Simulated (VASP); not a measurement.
# TiTe2 (P-3m1) in VASP: a series of runs

TiTe2 is run at these levels: r2SCAN+rVV10, PBE+D3(BJ); tasks: relaxation of shape and atoms at fixed volume.

All numbers are computed with VASP 6.6.1; they aren't measurements. Logs are shortened: lines on timing, memory, paths and dates and some standing lists are left out, and cuts for length are marked.

## 1. The cell of the first run

It takes space group P-3m1 (No. 164, trigonal). Conventional cell: a = 3.762 Å, b = 3.762 Å, c = 6.549 Å, α = 90.00°, β = 90.00°, γ = 120.00°. Within 3.6 Å of Ti (site symmetry -3m) lie 6 Te at 2.77 Å. Within 3.6 Å of Te (site symmetry 3m) lie 3 Ti at 2.77 Å.

## 2. Relaxation of shape and atoms at fixed volume, r2SCAN+rVV10

POSCAR

```
TiTe2
1.0
    3.7623956869      0.0000000000      0.0000000000
   -1.8811978435      3.2583302440      0.0000000000
    0.0000000000      0.0000000000      6.5485409933
Ti Te
1 2
Direct
    0.0000000000      0.0000000000      0.0000000000
    0.3333333333      0.6666666667      0.2622674887
    0.6666666667      0.3333333333      0.7377325113
```

INCAR.step1

```
  PREC = Accurate
  ENCUT = 600
  ISMEAR = 0
  SIGMA = 0.05
  LREAL = F
  LASPH = T
  NELM = 80
  GGA = PE
  ALGO = Normal
  EDIFF = 1E-4
  LWAVE = T
  LCHARG = F
```

INCAR.step2

```
  PREC = Accurate
  ENCUT = 600
  EDIFF = 1E-6
  ISMEAR = 0
  SIGMA = 0.05
  LREAL = F
  LASPH = T
  NELM = 80
  ALGO = Normal
  ISIF = 4
  LWAVE = F
  LCHARG = F
  METAGGA = R2SCAN
  LMIXTAU = T
  LUSE_VDW = T
  IVDW_NL = 2
  BPARAM = 11.95
  CPARAM = 0.0093
  IBRION = 2
  NSW = 60
  EDIFFG = -0.02
  ISTART = 1
```

KPOINTS

```
regular mesh
0
Gamma
  8 8 4
```

Potentials or basis: VASP PAW PBE potentials, release 64 (Ti_sv, Te).

Launch:

```bash
$ cat potpaw_PBE.64/Ti_sv/POTCAR potpaw_PBE.64/Te/POTCAR > POTCAR
$ cp INCAR.step1 INCAR
$ mpirun -np 1 vasp_std > vasp.out
$ cp INCAR.step2 INCAR
$ mpirun -np 1 vasp_std > vasp.out
```

OUTCAR:

```text
PREC = Accurate
   ENCUT = 600
   EDIFF = 1E-6
   ISMEAR = 0
   LREAL = F
   LASPH = T
   NELM = 80
   ISIF = 4
   METAGGA = R2SCAN
   IVDW_NL = 2
   BPARAM = 11.95
   IBRION = 2
   NSW = 60
   EDIFFG = -0.02
   ISTART = 1

 ion  position               nearest neighbor table
   1  0.000  0.000  0.000-   2 2.77   3 2.77   3 2.77   2 2.77   3 2.77   2 2.77
   2  0.333  0.667  0.262-   1 2.77   1 2.77   1 2.77
   3  0.667  0.333  0.738-   1 2.77   1 2.77   1 2.77

  LATTYP: Found a hexagonal cell.
 ALAT       =     3.7623956869
 C/A-ratio  =     1.7405242665

  Lattice vectors:

 A1 = (   3.7623956869,   0.0000000000,   0.0000000000)
 A2 = (  -1.8811978435,   3.2583302440,   0.0000000000)
 A3 = (   0.0000000000,   0.0000000000,   6.5485409933)

Analysis of symmetry for initial positions (statically):
=====================================================================
 Subroutine PRICEL returns:
 Original cell was already a primitive cell.

 Routine SETGRP: Setting up the symmetry group for a
 hexagonal supercell.

 Subroutine GETGRP returns: Found 12 space group operations
 (whereof 12 operations were pure point group operations)
 out of a pool of 24 trial point group operations.

The static configuration has the point symmetry D_3d.

Analysis of symmetry for dynamics (positions and initial velocities):
=====================================================================
 Subroutine PRICEL returns:
 Original cell was already a primitive cell.

 Routine SETGRP: Setting up the symmetry group for a
 hexagonal supercell.

 Subroutine GETGRP returns: Found 12 space group operations
 (whereof 12 operations were pure point group operations)
 out of a pool of 24 trial point group operations.

The dynamic configuration has the point symmetry D_3d.

 Subroutine INISYM returns: Found 12 space group operations
 (whereof 12 operations are pure point group operations),
 and found     1 'primitive' translations

----------------------------------------------------------------------------------------

                                     Primitive cell

  volume of cell :      80.2794

  direct lattice vectors                    reciprocal lattice vectors
     3.762395687  0.000000000  0.000000000     0.265788100  0.153452831  0.000000000
    -1.881197844  3.258330244  0.000000000     0.000000000  0.306905662  0.000000000
     0.000000000  0.000000000  6.548540993     0.000000000  0.000000000  0.152705771

  length of vectors
     3.762395687  3.762395687  6.548540993     0.306905662  0.306905662  0.152705771

  position of ions in fractional coordinates (direct lattice)
     0.000000000  0.000000000  0.000000000
     0.333333333  0.666666667  0.262267489
     0.666666667  0.333333333  0.737732511

  ion indices of the primitive-cell ions
   primitive index   ion index
                 1           1
                 2           2
                 3           3

----------------------------------------------------------------------------------------

 KPOINTS: regular mesh

Automatic generation of k-mesh.
 Grid dimensions read from file:
 generate k-points for:    8    8    4

 Generating k-lattice:

  Cartesian coordinates                     Fractional coordinates (reciprocal lattice)
     0.033223512  0.019181604  0.000000000     0.125000000  0.000000000  0.000000000
     0.000000000  0.038363208  0.000000000     0.000000000  0.125000000  0.000000000
     0.000000000  0.000000000  0.038176443     0.000000000  0.000000000  0.250000000

  Length of vectors
     0.038363208  0.038363208  0.038176443

  Shift w.r.t. Gamma in fractional coordinates (k-lattice)
     0.000000000  0.000000000  0.000000000

 Subroutine IBZKPT returns following result:
 ===========================================

 Found     35 irreducible k-points:

 Following reciprocal coordinates:
            Coordinates               Weight
  0.000000  0.000000  0.000000      1.000000
  0.125000  0.000000  0.000000      6.000000
  0.250000  0.000000  0.000000      6.000000
  0.375000  0.000000  0.000000      6.000000
  0.500000  0.000000  0.000000      3.000000
  0.125000  0.125000  0.000000      6.000000
[... 16 lines left out ...]
 -0.125000  0.500000  0.250000     12.000000
  0.250000  0.250000  0.250000     12.000000
 [... further k-points ...]
   k-points           NKPTS =     35   k-points in BZ     NKDIM =     35   number of bands    NBANDS=     16
   number of dos      NEDOS =    301   number of ions     NIONS =      3
   total plane-waves  NPLWV =  48600
   dimension x,y,z NGX =    30 NGY =   30 NGZ =   54
   dimension x,y,z NGXF=    60 NGYF=   60 NGZF=  108
   ions per type =               1   2
   NGX,Y,Z   is equivalent  to a cutoff of  13.26, 13.26, 13.71 a.u.
   NGXF,Y,Z  is equivalent  to a cutoff of  26.51, 26.51, 27.42 a.u.
 SYSTEM =  unknown system
   PREC   = accura    normal or accurate (medium, high low for compatibility)
   ISTART =      1    job   : 0-new  1-cont  2-samecut
   ICHARG =      0    charge: 1-file 2-atom 10-const
   ISPIN  =      1    spin polarized calculation?
   LNONCOLLINEAR =      F non collinear calculations
   LSORBIT =      F    spin-orbit coupling
   LASPH  =      T    aspherical Exc in radial PAW
   ENCUT  =  600.0 eV  44.10 Ry    6.64 a.u.   7.51  7.51 13.08*2*pi/ulx,y,z
   NELM   =     80;   NELMIN=  2; NELMDL=  0     # of ELM steps
   EDIFF  = 0.1E-05   stopping-criterion for ELM
   LREAL  =      F    real-space projection
   EDIFFG = -.2E-01   stopping-criterion for IOM
   NSW    =     60    number of steps for IOM
   IBRION =      2    ionic relax: 0-MD 1-quasi-New 2-CG
   NFREE  =      1    steps in history (QN), initial steepest desc. (CG)
   ISIF   =      4    stress and relaxation
   ISYM   =      2    0-nonsym 1-usesym 2-fastsym
   POTIM  = 0.5000    time-step for ionic-motion
   TEBEG  =    0.0;   TEEND  =   0.0 temperature during run
   PSTRESS=    0.0 pullay stress
   NELECT =      24.0000    total number of electrons
   NUPDOWN=      -1.0000    fix difference up-down
   EMIN   =  10.00;   EMAX   =-10.00  energy-range for DOS
   EFERMI =   0.00;   METHOD = LEGACY
   ISMEAR =     0;   SIGMA  =   0.05  broadening in eV -4-tet -1-fermi 0-gaus
   EFERMI_NEDOS =   21; number of points for ismear=-14 and -15
   IALGO  =     38    algorithm
   IMIX   =      4    mixing-type and parameters
     AMIX     =   0.40;   BMIX     =  1.00
     AMIX_MAG =   1.60;   BMIX_MAG =  1.00
  volume/ion in A,a.u.               =      26.76       180.58
  Fermi-wavevector in a.u.,A,eV,Ry     =   1.094655  2.068598 16.303443  1.198269
  Thomas-Fermi vector in A             =   2.230964
   LORBIT       =      0    0 simple, 1 ext, 2 COOP (PROOUT), +10 PAW based schemes
   METAGGA = R2SCAN    functional components
   LHFCALC =     F    Hartree Fock is set to
   AEXX    =    0.0000 exact exchange contribution
   IVDW_NL    =     2    kernel type
   BPARAM     =11.9500
   IVDW    =     0    specifies the selected vdW correction
   LEPSILON=     F    determine dielectric tensor
   LRPA    =     F    only Hartree local field effects (RPA)
 conjugate gradient relaxation of ions
 non-spin polarized calculation
 Gauss-broadening in eV      SIGMA  =   0.05
  energy-cutoff  :      600.00
  volume of cell :       80.28
 maximum number of plane-waves:      2714
   NGX = 15   NGY = 15   NGZ = 27

--------------------------------------- Ionic step        1  -------------------------------------------

 number of electron      24.0000003 magnetization

 Free energy of the ion-electron system (eV)
  ---------------------------------------------------
  ext. energy  EPLUGINS =         0.00000000
  ---------------------------------------------------
  free energy    TOTEN  =       -65.67430024 eV

  energy without entropy =      -65.67254211  energy(sigma->0) =      -65.67342118

------------------------ aborting loop because EDIFF is reached ----------------------------------------

  FORCE on cell =-STRESS in cart. coord.  units (eV):
  Direction    XX          YY          ZZ          XY          YZ          ZX
  --------------------------------------------------------------------------------------
  -------------------------------------------------------------------------------------
  Total        0.4082952      0.4082952     -0.3215598     -0.0000000      0.0000000      0.0000000
  in kB        8.1485577      8.1485577     -6.4175336     -0.0000000      0.0000000      0.0000000
  external PRESSURE =       3.2931939 kB  Pullay stress =       0.0000000 kB
[... 59 lines left out ...]
  energy  without entropy=      -65.6785115156  energy(sigma->0) =      -65.67925339

--------------------------------------- Ionic step        3  -------------------------------------------

 number of electron      24.0000002 magnetization

 Free energy of the ion-electron system (eV)
  ---------------------------------------------------
  ext. energy  EPLUGINS =         0.00000000
  ---------------------------------------------------
  free energy    TOTEN  =       -65.68039970 eV

  energy without entropy =      -65.67892415  energy(sigma->0) =      -65.67966192

 E-fermi :   6.7982     XC(G=0): -10.3768

 val. band max:        6.7913262690   @ k =   0.3750   0.0000   0.5000
 cond. band min:       6.8021026956   @ k =   0.5000   0.0000   0.2500
 fundamental gap:      0.0107764266
 Fermi energy:         6.7982116733

 k-point     1 :       0.0000    0.0000    0.0000
  band No.  band energies     occupation
      1     -53.2143      2.00000
      2     -28.4270      2.00000
      3     -28.4270      2.00000
      4     -28.3931      2.00000
      5      -6.2124      2.00000
      6      -4.5983      2.00000
[... 8 lines left out ...]
     15       7.7367      0.00000
     16       9.9442      0.00000
[... 420 lines left out ...]
  band No.  band energies     occupation
      1     -53.2112      2.00000
      2     -28.4624      2.00000
      3     -28.4455      2.00000
      4     -28.3825      2.00000
      5      -4.4416      2.00000
      6      -4.0736      2.00000
[... 8 lines left out ...]
     15       8.2011      0.00000
     16       8.9206      0.00000

 [... further k-points ...]

------------------------ aborting loop because EDIFF is reached ----------------------------------------

  FORCE on cell =-STRESS in cart. coord.  units (eV):
  Direction    XX          YY          ZZ          XY          YZ          ZX
  --------------------------------------------------------------------------------------
  -------------------------------------------------------------------------------------
  Total        0.4143669      0.4143669      0.3782060     -0.0000000     -0.0000000      0.0000000
  in kB        8.2697334      8.2697334      7.5480520     -0.0000000     -0.0000000      0.0000000
  external PRESSURE =       8.0291730 kB  Pullay stress =       0.0000000 kB
[... 18 lines left out ...]
  FREE ENERGIE OF THE ION-ELECTRON SYSTEM (eV)
  ---------------------------------------------------
  free  energy   TOTEN  =       -65.6803996973 eV

  energy  without entropy=      -65.6789241471  energy(sigma->0) =      -65.67966192

 reached required accuracy - stopping structural energy minimisation
```

Wall time 14 min (1 thread of Intel Xeon Platinum 8259CL at 2.50GHz (Skylake/Cascade Lake), shared host); peak memory 0.44 GiB.

What came out:

* Free energy: -65.6804 eV
* Energy gained by relaxing: 2.0 meV/atom
* Ionic steps: 3
* Pressure after relaxing: 0.8 GPa
* Largest force after relaxing: 0.011 eV/Å
* Band gap on the k mesh: zero (bands 12 and 13 overlap by 0.67 eV)

Forces in eV/Å, atoms in the order of the input:
```
Ti   0.000  0.000  0.000
Te   0.000  0.000  0.011
Te   0.000  0.000 -0.011
```

The path:
| step | energy change (eV) | largest force (eV/Å) | pressure (GPa) | volume (Å³) |
| --- | --- | --- | --- | --- |
| 1 | 0.0000 | 0.1834 | 0.33 | 80.28 |
| 2 | -0.0057 | 0.0380 | 0.69 | 80.28 |
| 3 | -0.0061 | 0.0114 | 0.80 | 80.28 |

Final structure:
```yaml
crystal:
  lattice:
    - [3.78213, 0.00000, 0.00000]
    - [-1.89106, 3.27542, 0.00000]
    - [0.00000, 0.00000, 6.48039]
  atoms:
    - { symbol: Ti, position: [0.00000, 0.00000, 0.00000] }
    - { symbol: Te, position: [0.33333, 0.66667, 0.26046] }
    - { symbol: Te, position: [0.66667, 0.33333, 0.73954] }
```

Caveat: the PAW data sets were made with another functional, which shifts forces and pressure a little; spin-orbit coupling is left out, which moves the levels of the heavy elements.

(Continued in part 2 of 2.)

The gap in the log of VASP goes by the Fermi energy; the results here count the filled bands.